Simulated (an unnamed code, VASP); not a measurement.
## One calculation of TiSe, two programs

Contents of INCAR:

```
PREC = Accurate
ENCUT = 600
EDIFF = 1E-6
ISMEAR = 0
SIGMA = 0.1
LREAL = F
LASPH = T
NELM = 100
ALGO = Normal
ISIF = 3
LWAVE = F
LCHARG = F
GGA = PE
IBRION = 2
NSW = 100
EDIFFG = -0.01
```

Contents of KPOINTS:

```
regular mesh
0
Gamma
  18 18 18
```

POSCAR

```
TiSe
1.0
    3.2046198454      0.0000000000      0.0000000000
    0.0000000000      3.2046198454      0.0000000000
    0.0000000000      0.0000000000      3.2046198454
Ti Se
1 1
Direct
    0.0000000000      0.0000000000      0.0000000000
    0.5000000000      0.5000000000      0.5000000000
```

Input for the unnamed code:

```yaml
crystal:
  lattice:
    - [3.2046198454, 0.0, 0.0]
    - [0.0, 3.2046198454, 0.0]
    - [0.0, 0.0, 3.2046198454]
  atoms:
    - { symbol: Ti, position: [0.0, 0.0, 0.0] }
    - { symbol: Se, position: [0.5, 0.5, 0.5] }
basis:
  ecutwfc: 420
kpoints:
  mp_grid: { grid: [18, 18, 18] }
hamiltonian:
  xc: pbe
scf:
  occupations: { method: gaussian, width: 0.1 }
output:
  forces: true
  stress: true
  eigenvalues: true
  write_density: true
  write_potential: true
  elf: true
  volumetric_format: npy
relax:
  adjacent_minimum: "off"
  f_tol: 0.01
  max_steps: 80
  cell: { stress_tol: 0.05 }
```

Change from the starting cell: species swapped into the InRh type (Pm-3m, No. 221).

Alike in both runs: task relaxation of cell and atoms; functional PBE; k mesh 18 × 18 × 18; occupations gaussian, width 0.1 eV; no spin polarisation.

|  | VASP | unnamed code |
| --- | --- | --- |
| version | VASP 6.6.1 | unnamed code |
| potentials or method | VASP PAW PBE potentials, release 64 (Ti_sv, Se), cutoff 600 eV | scalar-relativistic, plane waves, PAW |
| valence electrons in the cell | 18 | 28 |

|  | VASP | unnamed code | unnamed code less VASP |
| --- | --- | --- | --- |
| gap on the k mesh at the Fermi level, each at its own relaxed structure (eV) | none | none | - |
| relaxed volume (Å³/atom) | 16.46 | 16.44 | -0.016 |
| relaxed length of the cell vector where the two differ most (Å) | 3.205 | 3.204 | -0.0010 |

A gap of «none» marks a metal or a gap that the smearing closes. VASP's potentials hold 18 valence electrons a cell and the unnamed code's 28, so a difference there can come from the potentials and not from the codes.

Noted on VASP's run: the relaxation stopped at its first step, so nothing moved.

Cost of the runs:

- unnamed code: 33 s of wall time on 1 thread of an Arm Neoverse V1, started by `dft run input.yaml --threads 1 --pin off --max-ram 2048MiB --backend cpu --events-out ev --progress --plain --runs-dir out`.

Each time is that of a single run on a shared host, so it is rough. The unnamed code's time covers its whole relaxation, of 4 steps. The unnamed code was a development build.
